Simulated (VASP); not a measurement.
# PbS (Cmcm) in VASP: a series of runs, part 2 of 2

VASP 6.6.1. Earlier steps stand in the parts before.

**3. Relaxation of cell and atoms, LDA, target pressure 20 GPa, at which the enthalpy is minimised**

The input, INCAR:

```
SYSTEM = PbS
  PREC = Accurate
  ENCUT = 500
  EDIFF = 1E-7
  ISMEAR = 0
  SIGMA = 0.01
  LREAL = .FALSE.
  LASPH = .TRUE.
  NELM = 120
  ALGO = Normal
  ISIF = 3
  LWAVE = .FALSE.
  LCHARG = .FALSE.
  IBRION = 2
  NSW = 80
  EDIFFG = -0.01
  PSTRESS = 200.0
  GGA_COMPAT = .FALSE.
  NELMIN = 4
```

The input, KPOINTS:

```
Automatic mesh
0
G
  6 6 6
  0 0 0
```

The input, POSCAR:

```
PbS
1.0
    2.0799500000     -5.9913000000      0.0000000000
    2.0799500000      5.9913000000      0.0000000000
    0.0000000000      0.0000000000      4.2793200000
Pb S
2 2
Direct
    0.8694400000      0.1305600000      0.7500000000
    0.1305600000      0.8694400000      0.2500000000
    0.6452000000      0.3548000000      0.7500000000
    0.3548000000      0.6452000000      0.2500000000
```

Potentials or basis: VASP PAW LDA potentials, release 64 (Pb_d, S).

Launch:

```sh
cat potpaw_LDA.64/Pb_d/POTCAR potpaw_LDA.64/S/POTCAR > POTCAR
mpirun -np 1 vasp_std > vasp.out
```

OUTCAR:

```text
SYSTEM = PbS
   PREC = Accurate
   ENCUT = 500
   EDIFF = 1E-7
   ISMEAR = 0
   LREAL = .FALSE.
   LASPH = .TRUE.
   NELM = 120
   ISIF = 3
   IBRION = 2
   NSW = 80
   EDIFFG = -0.01
   PSTRESS = 200.0
   NELMIN = 4

 ion  position               nearest neighbor table
   1  0.869  0.131  0.750-   3 2.69   4 2.99   4 2.99   4 2.99   4 2.99   2 3.79   2 3.79   2 4.13
                             2 4.13   2 4.13   2 4.13
   2  0.131  0.869  0.250-   4 2.69   3 2.99   3 2.99   3 2.99   3 2.99   1 3.79   1 3.79   1 4.13
                             1 4.13   1 4.13   1 4.13
   3  0.645  0.355  0.750-   1 2.69   2 2.99   2 2.99   2 2.99   2 2.99
   4  0.355  0.645  0.250-   2 2.69   1 2.99   1 2.99   1 2.99   1 2.99

  LATTYP: Found a base centered orthorhombic cell.
 ALAT       =     4.1599000000
 B/A-ratio  =     2.8805019351
 C/A-ratio  =     1.0287074209

  Lattice vectors:

 A1 = (   2.0799500000,  -5.9913000000,   0.0000000000)
 A2 = (   2.0799500000,   5.9913000000,   0.0000000000)
 A3 = (   0.0000000000,   0.0000000000,   4.2793200000)

Analysis of symmetry for initial positions (statically):
=====================================================================
 Subroutine PRICEL returns:
 Original cell was already a primitive cell.

 Routine SETGRP: Setting up the symmetry group for a
 base centered orthorhombic supercell.

 Subroutine GETGRP returns: Found  8 space group operations
 (whereof  4 operations were pure point group operations)
 out of a pool of  8 trial point group operations.

The static configuration has the point symmetry C_2h.
 The point group associated with its full space group is D_2h.

Analysis of symmetry for dynamics (positions and initial velocities):
=====================================================================
 Subroutine PRICEL returns:
 Original cell was already a primitive cell.

 Routine SETGRP: Setting up the symmetry group for a
 base centered orthorhombic supercell.

 Subroutine GETGRP returns: Found  8 space group operations
 (whereof  4 operations were pure point group operations)
 out of a pool of  8 trial point group operations.

[... 106 lines left out ...]
   LREAL  =      F    real-space projection
   EDIFFG = -.1E-01   stopping-criterion for IOM
   NSW    =     80    number of steps for IOM
   IBRION =      2    ionic relax: 0-MD 1-quasi-New 2-CG
   NFREE  =      1    steps in history (QN), initial steepest desc. (CG)
   ISIF   =      3    stress and relaxation
   ISYM   =      2    0-nonsym 1-usesym 2-fastsym
   POTIM  = 0.5000    time-step for ionic-motion
   TEBEG  =    0.0;   TEEND  =   0.0 temperature during run
   PSTRESS=  200.0 pullay stress
   NELECT =      40.0000    total number of electrons
   NUPDOWN=      -1.0000    fix difference up-down
   EMIN   =  10.00;   EMAX   =-10.00  energy-range for DOS
   EFERMI =   0.00;   METHOD = LEGACY
   ISMEAR =     0;   SIGMA  =   0.01  broadening in eV -4-tet -1-fermi 0-gaus
   EFERMI_NEDOS =   21; number of points for ismear=-14 and -15
   IALGO  =     38    algorithm
   IMIX   =      4    mixing-type and parameters
     AMIX     =   0.40;   BMIX     =  1.00
     AMIX_MAG =   1.60;   BMIX_MAG =  1.00
  volume/ion in A,a.u.               =      26.66       179.93
  Fermi-wavevector in a.u.,A,eV,Ry     =   1.180598  2.231006 18.963948  1.393811
  Thomas-Fermi vector in A             =   2.316887
   LORBIT       =      0    0 simple, 1 ext, 2 COOP (PROOUT), +10 PAW based schemes
   GGA     = CA    functional components
   LHFCALC =     F    Hartree Fock is set to
   AEXX    =    0.0000 exact exchange contribution
   IVDW    =     0    specifies the selected vdW correction
   LEPSILON=     F    determine dielectric tensor
   LRPA    =     F    only Hartree local field effects (RPA)
 conjugate gradient relaxation of ions
 non-spin polarized calculation
 Gauss-broadening in eV      SIGMA  =   0.01
  energy-cutoff  :      500.00
  volume of cell :      106.65
 maximum number of plane-waves:      2732
 NGX is ok and might be reduce to    48

--------------------------------------- Ionic step        1  -------------------------------------------

 number of electron      40.0000007 magnetization

 Free energy of the ion-electron system (eV)
  ---------------------------------------------------
  ext. energy  EPLUGINS =         0.00000000
  ---------------------------------------------------
  free energy    TOTEN  =       -19.77752749 eV

  energy without entropy =      -19.77752749  energy(sigma->0) =      -19.77752749

 E-fermi :   4.7190     XC(G=0):  -9.9278

 val. band max:        4.6675325721   @ k =   0.5000   0.5000   0.3333
 cond. band min:       5.7394976848   @ k =   0.5000   0.5000   0.0000
 fundamental gap:      1.0719651127
 Fermi energy:         4.7189570247
[... 1420 lines left out ...]
  energy  without entropy=      -19.1279664259  energy(sigma->0) =      -19.12796643

  enthalpy is  TOTEN    =        -8.6678329393 eV   P V=       10.4601334866

[... ionic steps 4 to 21 ...]

--------------------------------------- Ionic step       22  -------------------------------------------

 number of electron      40.0000001 magnetization

------------------------ aborting loop because EDIFF is reached ----------------------------------------
[... 75 lines left out ...]
--------------------------------------- Ionic step       24  -------------------------------------------

 number of electron      40.0000002 magnetization

 Free energy of the ion-electron system (eV)
  ---------------------------------------------------
  ext. energy  EPLUGINS =         0.00000000
  ---------------------------------------------------
  free energy    TOTEN  =       -18.94139832 eV

  energy without entropy =      -18.94139832  energy(sigma->0) =      -18.94139832

 E-fermi :   9.3665     XC(G=0): -11.4844

 val. band max:        9.2633131676   @ k =   0.5000   0.5000   0.3333
 cond. band min:       9.7259527166   @ k =   0.3333   0.1667   0.0000
 fundamental gap:      0.4626395491
 Fermi energy:         9.3664813822
[... 683 lines left out ...]
  energy  without entropy=      -18.9413983152  energy(sigma->0) =      -18.94139832

  enthalpy is  TOTEN    =        -9.2086840872 eV   P V=        9.7327142281

 reached required accuracy - stopping structural energy minimisation
```

OSZICAR:

```text
N       E                     dE             d eps       ncg     rms          rms(c)
DAV:   1     0.404075750809E+03    0.40408E+03   -0.18940E+04  2496   0.173E+03
DAV:   2     0.255264254352E+02   -0.37855E+03   -0.37370E+03  2544   0.443E+02
[... 225 lines left out ...]
       N       E                     dE             d eps       ncg     rms          rms(c)
DAV:   1    -0.189413302514E+02   -0.17186E-02   -0.44522E-02  3000   0.128E+00    0.499E-02
DAV:   2    -0.189414220081E+02   -0.91757E-04   -0.17074E-03  3688   0.412E-01    0.282E-02
DAV:   3    -0.189414012859E+02    0.20722E-04   -0.68100E-05  3872   0.861E-02    0.133E-02
DAV:   4    -0.189413983076E+02    0.29783E-05   -0.10036E-05  3816   0.357E-02    0.262E-03
DAV:   5    -0.189413983229E+02   -0.15249E-07   -0.10185E-06  2968   0.110E-02    0.122E-03
DAV:   6    -0.189413983152E+02    0.76570E-08   -0.42561E-08  1656   0.307E-03
  24 F= -.92086841E+01 E0= -.92086841E+01  d E =-.117439E-03
```

Run time: 47 min. Hardware: 1 thread of Oxide Virtual Turin-like, shared host; peak memory 0.25 GiB.

What came out:

| Quantity | Value |
| --- | --- |
| Free energy | -18.9414 eV |
| Relaxed volume | 19.49 Å³/atom |
| Relaxed cell | a = 5.494 Å, b = 5.494 Å, c = 4.015 Å, α = 90.00°, β = 90.00°, γ = 139.96° |
| Space group after relaxing (to 0.1 Å) | Cmcm (No. 63) |
| Energy change on relaxing (the run minimises the enthalpy) | +209.0 meV/atom |
| Ionic steps | 24 |
| Pressure after relaxing | 20.0 GPa |
| Largest force after relaxing | 0.007 eV/Å |
| Band gap on the k mesh | 0.46 eV (least direct gap 0.76 eV) |

Forces in eV/Å, atoms in the order of the input:
```
Pb   0.000 -0.007  0.000
Pb   0.000  0.007  0.000
S    0.000  0.005  0.000
S    0.000 -0.005  0.000
```

Step by step:
| step | energy change (eV) | largest force (eV/Å) | pressure (GPa) | volume (Å³) |
| --- | --- | --- | --- | --- |
| 1 | 0.0000 | 0.1013 | -3.49 | 106.65 |
| 2 | 9.7605 | 7.7520 | 119.61 | 56.98 |
| 3 | 0.6496 | 1.8134 | 16.61 | 83.79 |
| 4 | 0.8049 | 1.9892 | 18.85 | 82.40 |
| 5 | 0.8808 | 2.0707 | 19.89 | 81.77 |
| 6 | 0.8948 | 0.7907 | 20.97 | 78.88 |
| 7 | 1.0494 | 0.1513 | 22.59 | 77.33 |
| 8 | 0.7704 | 0.7050 | 17.84 | 78.94 |
| 9 | 0.8070 | 0.3933 | 19.14 | 78.40 |
| 10 | 0.9325 | 0.2074 | 21.50 | 77.31 |
| 11 | 0.8921 | 0.1237 | 20.81 | 77.61 |
| 12 | 0.8014 | 0.1490 | 19.58 | 78.30 |
| 13 | 0.7991 | 0.1500 | 19.55 | 78.32 |
| 14 | 0.8137 | 0.1038 | 19.81 | 78.17 |
| 15 | 0.8242 | 0.0770 | 19.98 | 78.08 |
| 16 | 0.8328 | 0.0602 | 20.05 | 78.00 |
| 17 | 0.8472 | 0.0352 | 20.16 | 77.88 |
| 18 | 0.8451 | 0.0387 | 20.15 | 77.90 |
| 19 | 0.8175 | 0.0463 | 19.69 | 78.12 |
| 20 | 0.8315 | 0.0235 | 19.92 | 78.01 |
| 21 | 0.8397 | 0.0218 | 20.04 | 77.94 |
| 22 | 0.8399 | 0.0215 | 20.05 | 77.94 |
| 23 | 0.8379 | 0.0069 | 20.03 | 77.95 |
| 24 | 0.8361 | 0.0066 | 20.01 | 77.97 |

Final structure:
```cif
data_structure
_symmetry_space_group_name_H-M 'P 1'
_symmetry_Int_Tables_number 1
_cell_length_a 5.4939
_cell_length_b 5.4939
_cell_length_c 4.0151
_cell_angle_alpha 90.000
_cell_angle_beta 90.000
_cell_angle_gamma 139.957
_cell_volume 77.97
loop_
_atom_site_label
_atom_site_type_symbol
_atom_site_fract_x
_atom_site_fract_y
_atom_site_fract_z
_atom_site_occupancy
Pb1 Pb 0.88201 0.11799 0.75000 1
Pb2 Pb 0.11799 0.88201 0.25000 1
S1 S 0.63189 0.36811 0.75000 1
S2 S 0.36811 0.63189 0.25000 1
```

Caveat: the cell is relaxed towards a set pressure, so the run minimises the enthalpy, not the energy; the volume moved by over 15 % at a fixed basis, so the end points are rough; spin-orbit coupling is left out, which moves the levels of the heavy elements. A k mesh can miss the band edges.
